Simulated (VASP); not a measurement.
A run of VASP 6.6.1 is set up as follows.

INCAR

```
PREC = Accurate
ENCUT = 600
EDIFF = 1E-6
ISMEAR = 0
SIGMA = 0.1
LREAL = False
LASPH = True
NELM = 60
ALGO = Normal
ISIF = 3
LWAVE = False
LCHARG = False
GGA = PE
IBRION = 2
NSW = 100
EDIFFG = -0.01
```

The input KPOINTS:

```
regular mesh
0
Gamma
  12 12 12
```

POSCAR

```
Ca2B3
1.0
    1.6349004426      0.9439102106      8.0592430962
   -1.6349004426      0.9439102106      8.0592430962
    0.0000000000     -1.8878204213      8.0592430962
Ca B
2 3
Direct
    0.4144915108      0.4144915108      0.4144915108
    0.5855084892      0.5855084892      0.5855084892
    0.0000000000      0.0000000000      0.0000000000
    0.1665027726      0.1665027726      0.1665027726
    0.8334972274      0.8334972274      0.8334972274
```

Potentials or basis: VASP PAW PBE potentials, release 64 (Ca_sv, B).

Command:

```sh
$ cat potpaw_PBE.64/Ca_sv/POTCAR potpaw_PBE.64/B/POTCAR > POTCAR
$ mpirun -np 1 vasp_std > vasp.out
```

What does it give for the relaxed cell?

a = 8.288 Å, b = 8.288 Å, c = 8.288 Å, α = 22.75°, β = 22.75°, γ = 22.75°.

Predict the space group after relaxing (to 0.1 Å).

R-3m (No. 166).

Predict the band gap on the k mesh.

zero (an odd number of electrons rules out a gap without spin polarisation).

Predict the relaxed volume.

14.95 Å³/atom.

The path:
```
step  energy change (eV)  largest force (eV/Å)  pressure (GPa)  volume (Å³)
   1              0.0000                0.0115            0.11        74.62
   2             -0.0001                0.0021           -0.03        74.73
```

Caveat: an odd number of electrons without spin polarisation forces a metal; a magnetic or distorted state may lie lower.

Run time: the PBE cell relaxation behind this (5 atoms in its input) needed 40 min of wall time on one MPI rank of Intel Xeon 6975P-C (Granite Rapids). The host was shared with other jobs.
